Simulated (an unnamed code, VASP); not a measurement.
Two plane-wave programs on Ni

```
Ni
1.0
     2.44802    0.06120    0.00000
    -1.17101    2.08945    0.00000
     0.00000    0.00000    4.07281
Ni
2
Cartesian
  0.0353 1.4134 1.0182
  1.2417 0.7373 3.0546
```

Alike in both runs: task single point; functional PBEsol; k mesh 16 × 16 × 9; occupations fermi-dirac, width 0.05 eV; collinear spin.

|  | VASP | unnamed code |
| --- | --- | --- |
| version | VASP 6.6.1 | unnamed code |
| potentials or method | VASP PAW PBE potentials, release 64 (Ni), cutoff 520 eV | plane waves, PAW |
| valence electrons in the cell | 20 | 36 |

```tsv
	VASP	unnamed code	unnamed code less VASP
net moment per atom (μB)	0.00	0.62	+0.624
size of the moment on the site where the two differ most (μB)	0.17	0.66	+0.490
```

The net moments are unlike, so the other rows may belong to different states. VASP's potentials were made for PBE, not for PBEsol. Site moments also hang on the region over which each program counts them. VASP's potentials hold 20 valence electrons a cell and the unnamed code's 36, so a difference there can come from the potentials and not from the codes. The unnamed code's warnings: seeded moment not kept.
